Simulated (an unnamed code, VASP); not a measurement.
# GaP: VASP beside the unnamed code

```
Ga P
1.0
     1.81678    1.04892    7.23743
    -1.81678    1.04892    7.23743
     0.00000   -2.09783    7.23743
Ga P
2 2
Direct
  0.43598 0.43598 0.43598
  0.56402 0.56402 0.56402
  0.05804 0.05804 0.05804
  0.94196 0.94196 0.94196
```

Alike in both runs: task single point; functional LDA; k mesh 9 × 9 × 9; occupations gaussian, width 0.05 eV; no spin polarisation.

|  | VASP | unnamed code |
| --- | --- | --- |
| version | VASP 6.6.1 | unnamed code |
| potentials or method | VASP PAW LDA potentials, release 64 (Ga_d, P) | scalar-relativistic, plane waves, PAW |
| plane-wave cutoff (eV) | 520 | 420 |
| valence electrons in the cell | 36 | 36 |

The unnamed code gave:

```
gap on the k mesh at the Fermi level (eV)                     : none
pressure (GPa)                                                : -1.3
traceless stress, the component that is largest in VASP (GPa) : -16.02
rms of the force components (eV/Å)                            : 0.342
```

**Question.** What did VASP give for the same quantities?

**Answer.** gap on the k mesh at the Fermi level (eV): none; pressure (GPa): -1.2; traceless stress, the component that is largest in VASP (GPa): -16.08; rms of the force components (eV/Å): 0.349.

The unnamed code warns that its potentials were made for another functional, while VASP's fit it. LDA's correlation is that of Perdew and Zunger in VASP and of Perdew and Wang (1992) in the unnamed code. Atom by atom the forces differ by 0.007 eV/Å (rms over components). A gap of «none» marks a metal or a gap that the smearing closes.

Time and hardware:

|  | VASP | unnamed code |
| --- | --- | --- |
| wall time | not given | 8.4 s |
| run on | 1 core | 1 thread |
| processor | Intel Xeon 6975P-C (Granite Rapids) | Intel Xeon Platinum 8259CL (Skylake/Cascade Lake) |
| launch command | `mpirun -np 1 vasp_std > vasp.out` | `dft run input.yaml --threads 1 --pin off --max-ram 2048MiB --backend cpu --events-out ev --progress --plain --runs-dir out` |

Each run was timed once on a host shared with other jobs, which can slow it. A run may also have computed things that aren't shown. The unnamed code was a development build. These times show the scale of the cost.
